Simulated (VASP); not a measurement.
# CdI (P4/mmm) in VASP: a series of runs, part 2 of 2

VASP 6.6.1. Earlier steps stand in the parts before.

### 5 Single point, PBE

This run uses another cell than the first one, of 37.30 Å³/atom.

File INCAR:

```
SYSTEM = CdI
PREC     = Accurate       ! precision mode
ENCUT    = 520            ! plane-wave cutoff, eV
EDIFF    = 1E-6           ! SCF threshold, eV
ISMEAR   = 0              ! smearing method
SIGMA    = 0.1            ! smearing width, eV
LREAL    = .False.        ! projectors in reciprocal space
LASPH    = .True.         ! aspherical terms in the spheres
NELM     = 80             ! most SCF steps
ALGO     = Normal         ! electronic algorithm
ISIF     = 2              ! what is computed and relaxed
LWAVE    = .False.        ! write WAVECAR
LCHARG   = .True.         ! write CHGCAR
GGA      = PE             ! functional
LELF     = .True.         ! ELF
LVHAR    = .True.       
NBANDS   = 16             ! bands
```

File KPOINTS:

```
regular mesh
0
Gamma
  16 16 8
  0 0 0
```

File POSCAR:

```
CdI
1.0
    3.2814934071      0.0000000000      0.0000000000
    0.0000000000      3.2814934071      0.0000000000
    0.0000000000      0.0000000000      6.9273534614
Cd I
1 1
Direct
    0.5000000000      0.5000000000      0.0000000000
    0.0000000000      0.0000000000      0.5000000000
```

Potentials or basis: VASP PAW PBE potentials, release 64 (Cd, I).

Launch:

```console
> cat potpaw_PBE.64/Cd/POTCAR potpaw_PBE.64/I/POTCAR > POTCAR
> mpirun -np 1 vasp_std > vasp.out
```

OUTCAR:

```text
SYSTEM = CdI
   PREC = Accurate
   ENCUT = 520
   EDIFF = 1E-6
   ISMEAR = 0
   LREAL = .False.
   LASPH = .True.
   NELM = 80
   ISIF = 2
   GGA = PE

 ion  position               nearest neighbor table
   1  0.500  0.500  0.000-
   2  0.000  0.000  0.500-

  LATTYP: Found a simple tetragonal cell.
 ALAT       =     3.2814934071
 C/A-ratio  =     2.1110368366

  Lattice vectors:

 A1 = (   3.2814934071,   0.0000000000,   0.0000000000)
[... 641 lines left out ...]

------------------------ aborting loop because EDIFF is reached ----------------------------------------

  FORCE on cell =-STRESS in cart. coord.  units (eV):
  Direction    XX          YY          ZZ          XY          YZ          ZX
  --------------------------------------------------------------------------------------
  -------------------------------------------------------------------------------------
  Total       -0.0110610     -0.0110610      0.0133666      0.0000000      0.0000000     -0.0000000
  in kB       -0.2375720     -0.2375720      0.2870925      0.0000000      0.0000000     -0.0000000
  external PRESSURE =      -0.0626838 kB  Pullay stress =       0.0000000 kB

 VOLUME and BASIS-vectors are now :
 -----------------------------------------------------------------------------
  energy-cutoff  :      520.00
  volume of cell :       74.60
      direct lattice vectors                 reciprocal lattice vectors
     3.281493407  0.000000000  0.000000000     0.304739299  0.000000000  0.000000000
     0.000000000  3.281493407  0.000000000     0.000000000  0.304739299  0.000000000
     0.000000000  0.000000000  6.927353461     0.000000000  0.000000000  0.144355273

 POSITION                                       TOTAL-FORCE (eV/Angst)
 -----------------------------------------------------------------------------------
      1.64075      1.64075      0.00000         0.000000      0.000000      0.000000
      0.00000      0.00000      3.46368         0.000000      0.000000      0.000000
 -----------------------------------------------------------------------------------
    total drift:                                0.000000     -0.000000     -0.000000

  FREE ENERGIE OF THE ION-ELECTRON SYSTEM (eV)
  ---------------------------------------------------
  free  energy   TOTEN  =        -1.9535964084 eV

  energy  without entropy=       -1.9464671633  energy(sigma->0) =       -1.95003179
```

OSZICAR:

```text
N       E                     dE             d eps       ncg     rms          rms(c)
DAV:   1     0.110082999425E+03    0.11008E+03   -0.82997E+03  7208   0.991E+02
DAV:   2     0.256092028453E+01   -0.10752E+03   -0.10237E+03  8840   0.240E+02
DAV:   3    -0.202600685589E+01   -0.45869E+01   -0.45642E+01  8624   0.497E+01
DAV:   4    -0.207451714237E+01   -0.48510E-01   -0.48507E-01 11040   0.446E+00
DAV:   5    -0.207479274305E+01   -0.27560E-03   -0.27560E-03  9136   0.256E-01    0.528E+00
DAV:   6    -0.195910268827E+01    0.11569E+00   -0.16720E-01  8480   0.299E+00    0.305E+00
DAV:   7    -0.195398653301E+01    0.51162E-02   -0.16584E-02  7704   0.916E-01    0.135E+00
DAV:   8    -0.195350533519E+01    0.48120E-03   -0.47416E-03  9456   0.438E-01    0.150E-01
DAV:   9    -0.195356746433E+01   -0.62129E-04   -0.29166E-04  8744   0.847E-02    0.714E-02
DAV:  10    -0.195359430304E+01   -0.26839E-04   -0.66542E-05  9040   0.468E-02    0.121E-02
DAV:  11    -0.195359610381E+01   -0.18008E-05   -0.41314E-06  8912   0.124E-02    0.395E-03
DAV:  12    -0.195359640839E+01   -0.30458E-06   -0.96732E-07  6872   0.594E-03
   1 F= -.19535964E+01 E0= -.19500318E+01  d E =-.712925E-02
```

stdout:

```text
POSCAR found type information on POSCAR CdI
 POSCAR found :  2 types and       2 ions
 scaLAPACK will be used
 LDA part: xc-table for (Slater+PW92), standard interpolation
 POSCAR, INCAR and KPOINTS ok, starting setup
 FFT: planning ... GRIDC
 FFT: planning ... GRID_SOFT
 FFT: planning ... GRID
 WAVECAR not read
 entering main loop
```

Wall time 2.4 min (1 thread of AMD EPYC 7R13 (Zen 3), shared host); peak memory 0.37 GiB.

Results:

- Free energy: -1.9536 eV
- Pressure: 0.0 GPa
- Band gap on the k mesh: zero (an odd number of electrons rules out a gap without spin polarisation)

Levels at points of the mesh, in eV from the Fermi level:
| k point | band 7 | band 8 | band 9 | band 10 | band 11 | band 12 |
| --- | --- | --- | --- | --- | --- | --- |
| (0.00, 0.00, 0.00) | -4.27 | -3.87 | 0.34 | 0.34 | 3.46 | 6.78 |
| (0.50, 0.00, 0.00) | -5.26 | -2.29 | -0.91 | 0.20 | 1.25 | 2.53 |
| (0.50, 0.50, 0.00) | -4.08 | -4.08 | -1.18 | 1.85 | 2.79 | 2.79 |
| (0.00, 0.00, 0.50) | -5.17 | -2.11 | 0.35 | 0.35 | 1.27 | 6.78 |
| (0.50, 0.00, 0.50) | -5.25 | -2.62 | -1.27 | 1.01 | 1.25 | 4.32 |
| (0.50, 0.50, 0.50) | -4.05 | -4.05 | -1.19 | 2.18 | 2.46 | 2.46 |

Caveat: spin-orbit coupling is left out, which moves the levels of the heavy elements; an odd number of electrons without spin polarisation forces a metal; a magnetic or distorted state may lie lower.

### 6 Relaxation of cell and atoms, PBE

This run uses another cell than the first one, of 36.38 Å³/atom.

File INCAR:

```
SYSTEM = CdI
ALGO = Normal ; EDIFF = 1E-6
EDIFFG = -0.01 ; ENCUT = 600
GGA = PE ; IBRION = 2
ISIF = 3 ; ISMEAR = 0
LASPH = .True. ; LCHARG = .False.
LREAL = .False. ; LWAVE = .False.
NELM = 80 ; NSW = 100
PREC = Accurate ; SIGMA = 0.1
```

File KPOINTS:

```
k-points
0
Gamma
  16 16 8
  0 0 0
```

File POSCAR:

```
CdI
1.0
    3.3119278825      0.0000000000      0.0000000000
    0.0000000000      3.3119278825      0.0000000000
    0.0000000000      0.0000000000      6.6329030473
Cd I
1 1
Direct
    0.5000000000      0.5000000000      0.0000000000
    0.0000000000      0.0000000000      0.5000000000
```

Potentials or basis: VASP PAW PBE potentials, release 64 (Cd, I).

Launch:

```console
> cat potpaw_PBE.64/Cd/POTCAR potpaw_PBE.64/I/POTCAR > POTCAR
> mpirun -np 1 vasp_std > vasp.out
```

OUTCAR:

```text
SYSTEM = CdI
   EDIFF = 1E-6
   EDIFFG = -0.01
   ENCUT = 600
   GGA = PE
   IBRION = 2
   ISIF = 3
   ISMEAR = 0
   LASPH = .True.
   LREAL = .False.
   NELM = 80
   NSW = 100
   PREC = Accurate

 ion  position               nearest neighbor table
   1  0.500  0.500  0.000-
   2  0.000  0.000  0.500-

  LATTYP: Found a simple tetragonal cell.
 ALAT       =     3.3119278825
 C/A-ratio  =     2.0027317268

  Lattice vectors:

 A1 = (   3.3119278825,   0.0000000000,   0.0000000000)
 A2 = (   0.0000000000,   3.3119278825,   0.0000000000)
 A3 = (   0.0000000000,   0.0000000000,   6.6329030473)

Analysis of symmetry for initial positions (statically):
=====================================================================
 Subroutine PRICEL returns:
 Original cell was already a primitive cell.

 Routine SETGRP: Setting up the symmetry group for a
 simple tetragonal supercell.

 Subroutine GETGRP returns: Found 16 space group operations
 (whereof 16 operations were pure point group operations)
 out of a pool of 16 trial point group operations.

The static configuration has the point symmetry D_4h.

Analysis of symmetry for dynamics (positions and initial velocities):
=====================================================================
 Subroutine PRICEL returns:
 Original cell was already a primitive cell.

[... 337 lines left out ...]
 number of electron      18.9999998 magnetization

 Free energy of the ion-electron system (eV)
  ---------------------------------------------------
  ext. energy  EPLUGINS =         0.00000000
  ---------------------------------------------------
  free energy    TOTEN  =        -1.95290953 eV

  energy without entropy =       -1.94592456  energy(sigma->0) =       -1.94941705

 E-fermi :   2.1668     XC(G=0):  -8.4895

 val. band max:        2.1532881561   @ k =   0.0625   0.0625   0.3750
 cond. band min:       2.1736947506   @ k =   0.0625   0.0625   0.2500
 fundamental gap:      0.0204065944
 Fermi energy:         2.1668071392

 k-point     1 :       0.0000    0.0000    0.0000
  band No.  band energies     occupation
      1     -11.6787      2.00000
      2      -6.2779      2.00000
      3      -6.0485      2.00000
      4      -5.6825      2.00000
      5      -5.6825      2.00000
      6      -5.5722      2.00000
      7      -2.1174      2.00000
      8      -1.7147      2.00000
      9       2.5130      0.00000
     10       2.5130      0.00000
     11       5.5883      0.00000
     12       8.9438      0.00000
     13       8.9450      0.00000
[... 354 lines left out ...]
  band No.  band energies     occupation
      1     -10.3331      2.00000
      2      -6.0203      2.00000
      3      -5.9633      2.00000
      4      -5.8273      2.00000
      5      -5.6969      2.00000
      6      -5.6107      2.00000
      7      -2.9664      2.00000
      8       0.0016      2.00000
      9       1.4251      2.00000
     10       2.2370      0.32085
     11       2.6753      0.00000
     12       4.9380      0.00000
     13      10.2494      0.00000

 [... further k-points ...]

------------------------ aborting loop because EDIFF is reached ----------------------------------------

  FORCE on cell =-STRESS in cart. coord.  units (eV):
  Direction    XX          YY          ZZ          XY          YZ          ZX
  --------------------------------------------------------------------------------------
  -------------------------------------------------------------------------------------
  Total       -0.0035854     -0.0035854     -0.0091241      0.0000000      0.0000000      0.0000000
  in kB       -0.0769409     -0.0769409     -0.1958011      0.0000000      0.0000000      0.0000000
  external PRESSURE =      -0.1165610 kB  Pullay stress =       0.0000000 kB
[... 17 lines left out ...]
  FREE ENERGIE OF THE ION-ELECTRON SYSTEM (eV)
  ---------------------------------------------------
  free  energy   TOTEN  =        -1.9529095276 eV

  energy  without entropy=       -1.9459245633  energy(sigma->0) =       -1.94941705

 reached required accuracy - stopping structural energy minimisation
```

CONTCAR:

```text
CdI
   1.00000000000000
     3.2787131082410141   -0.0000000000000000    0.0000000000000000
     0.0000000000000000    3.2787131082410141    0.0000000000000000
     0.0000000000000000    0.0000000000000000    6.9450991251425016
  Cd              I
     1     1
Direct
     0.5000000000000000    0.5000000000000000    0.0000000000000000
     0.0000000000000000    0.0000000000000000    0.5000000000000000

  0.00000000E+00  0.00000000E+00  0.00000000E+00
  0.00000000E+00  0.00000000E+00  0.00000000E+00
```

It took 9.4 min on 1 thread of AMD EPYC 7R13 (Zen 3), shared host; peak memory 0.42 GiB.

Results:

- Free energy: -1.9529 eV
- Relaxed volume: 37.33 Å³/atom
- Relaxed cell: a = 3.279 Å, b = 3.279 Å, c = 6.945 Å, α = 90.00°, β = 90.00°, γ = 90.00°
- Space group after relaxing (to 0.1 Å): P4/mmm (No. 123)
- Energy gained by relaxing: 3.7 meV/atom
- Ionic steps: 6
- Pressure after relaxing: 0.0 GPa
- Band gap on the k mesh: zero (an odd number of electrons rules out a gap without spin polarisation)

Step by step:
```csv
step,energy change (eV),largest force (eV/Å),pressure (GPa),volume (Å³)
1,0.0000,0.0000,-0.06,72.76
2,-0.0026,0.0000,0.05,72.60
3,-0.0045,0.0000,0.25,72.38
4,-0.0047,0.0000,0.35,72.26
5,-0.0066,0.0000,0.18,73.31
6,-0.0073,0.0000,-0.01,74.66
```

Final structure:
```
Cd I
1.0
     3.27871    0.00000    0.00000
     0.00000    3.27871    0.00000
     0.00000    0.00000    6.94510
Cd I
1 1
Direct
  0.50000 0.50000 0.00000
  0.00000 0.00000 0.50000
```

Levels at points of the mesh, in eV from the Fermi level:
```csv
k point,band 7,band 8,band 9,band 10,band 11,band 12
"(0.00, 0.00, 0.00)",-4.28,-3.88,0.35,0.35,3.42,6.78
"(0.50, 0.00, 0.00)",-5.27,-2.30,-0.93,0.18,1.26,2.53
"(0.50, 0.50, 0.00)",-4.09,-4.09,-1.18,1.85,2.78,2.78
"(0.00, 0.00, 0.50)",-5.18,-2.14,0.35,0.35,1.25,6.78
"(0.50, 0.00, 0.50)",-5.26,-2.62,-1.27,0.99,1.26,4.30
"(0.50, 0.50, 0.50)",-4.06,-4.06,-1.19,2.18,2.46,2.46
```

Caveat: spin-orbit coupling is left out, which moves the levels of the heavy elements; an odd number of electrons without spin polarisation forces a metal; a magnetic or distorted state may lie lower.

### 7 Overview

| task | cell | k mesh | cutoff (eV) | gap on the mesh (eV) | pressure (GPa) | relaxed volume (Å³/atom) |
| --- | --- | --- | --- | --- | --- | --- |
| single point | a = 3.165, b = 3.165, c = 7.464 Å, 2 atoms | 6 × 6 × 4 | 500 | none | 1.4 | - |
| single point | a = 3.312, b = 3.312, c = 6.633 Å, 2 atoms | 6 × 6 × 4 | 520 | none | -0.1 | - |
| relaxation of cell and atoms | relaxed from a = 3.165, b = 3.165, c = 7.464 Å, 2 atoms | 6 × 6 × 4 | 600 | none | 0.0 | 36.00 |
| single point | a = 3.281, b = 3.281, c = 6.927 Å, 2 atoms | 16 × 16 × 8 | 520 | none | 0.0 | - |
| relaxation of cell and atoms | relaxed from a = 3.312, b = 3.312, c = 6.633 Å, 2 atoms | 16 × 16 × 8 | 600 | none | 0.0 | 37.33 |

Alike in all rows: level PBE; potentials or basis VASP PAW PBE potentials, release 64 (Cd, I); no spin polarisation; smearing gaussian 0.1 eV.

Caveats: spin-orbit coupling is left out, which moves the levels of the heavy elements; an odd number of electrons without spin polarisation forces a metal; a magnetic or distorted state may lie lower.

Absolute energies hang on the potentials; compare differences alone.

The gap in the log of VASP goes by the Fermi energy; the results here count the filled bands.